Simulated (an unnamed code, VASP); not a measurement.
## Ge in VASP and in the unnamed code

Contents of INCAR:

```
SYSTEM = Ge
ALGO = Normal ; EDIFF = 1E-7
EDIFFG = -0.04 ; ENCUT = 600
GGA = PE ; IBRION = 2
ISIF = 3 ; ISMEAR = 0
LASPH = .True. ; LCHARG = .False.
LREAL = .False. ; LWAVE = .False.
NELM = 80 ; NSW = 90
PREC = Accurate ; SIGMA = 0.1
```

The input KPOINTS:

```
k-points
0
Gamma
  6 6 6
  0 0 0
```

POSCAR

```
Ge
1.0
   -1.9953225600      1.9953225600      6.9119999000
    1.9953225600     -1.9953225600      6.9119999000
    1.9953225600      1.9953225600     -6.9119999000
Ge
4
Direct
    0.0833333400      0.0833333400      0.0000000000
    0.8333333400      0.3333333400      0.5000000000
    0.9166666600      0.9166666600      0.0000000000
    0.6666666600      0.1666666600      0.5000000000
```

Input for the unnamed code:

```yaml
crystal:
  lattice:
    - [-1.99532256, 1.99532256, 6.9119999]
    - [1.99532256, -1.99532256, 6.9119999]
    - [1.99532256, 1.99532256, -6.9119999]
  atoms:
    - { symbol: Ge, position: [0.08333334, 0.08333334, 0.0] }
    - { symbol: Ge, position: [0.83333334, 0.33333334, 0.5] }
    - { symbol: Ge, position: [0.91666666, 0.91666666, 0.0] }
    - { symbol: Ge, position: [0.66666666, 0.16666666, 0.5] }
basis:
  ecutwfc: 420
kpoints:
  mp_grid: { grid: [6, 6, 6] }
hamiltonian:
  xc: pbe
scf:
  occupations: { method: gaussian, width: 0.1 }
  lower_state_search: "off"
output:
  forces: true
  stress: true
  eigenvalues: true
relax:
  adjacent_minimum: "off"
  f_tol: 0.04
  max_steps: 70
  cell: { stress_tol: 0.4 }
```

Alike in both runs: task relaxation of cell and atoms; functional PBE; k mesh 6 × 6 × 6; occupations gaussian, width 0.1 eV; no spin polarisation.

|  | VASP | unnamed code |
| --- | --- | --- |
| version | VASP 6.6.1 | unnamed code |
| potentials or method | VASP PAW PBE potentials, release 64 (Ge_d) | scalar-relativistic, plane waves, PAW |
| plane-wave cutoff (eV) | 600 | 420 |
| valence electrons in the cell | 56 | 56 |

```csv
,VASP,unnamed code,unnamed code less VASP
"gap on the k mesh at the Fermi level, each at its own relaxed structure (eV)",none,none,-
relaxed volume (Å³/atom),30.58,30.45,-0.129
relaxed length of the cell vector where the two differ most in proportion (Å),7.976,7.970,-0.0063
```

A gap of «none» marks a metal or a gap that the smearing closes.

The k mesh is coarse, so the values compare programs but aren't converged.

Cost of the runs:

|  | VASP | unnamed code |
| --- | --- | --- |
| wall time | not given | 73 s |
| run on | 1 core | 1 thread |
| processor | Intel Xeon 6975P-C (Granite Rapids) | Intel Xeon at 2.5 GHz (Skylake/Cascade Lake) |
| launch command | `mpirun -np 1 vasp_std > vasp.out` | `dft run input.yaml --threads 1 --pin off --max-ram 2560MiB --backend cpu --events-out ev --progress --plain --runs-dir out` |

Each time is that of a single run on a host shared with other jobs, which can slow it. The unnamed code's time covers its whole relaxation, of 5 steps. The unnamed code was a development build. These times show the scale of the cost.
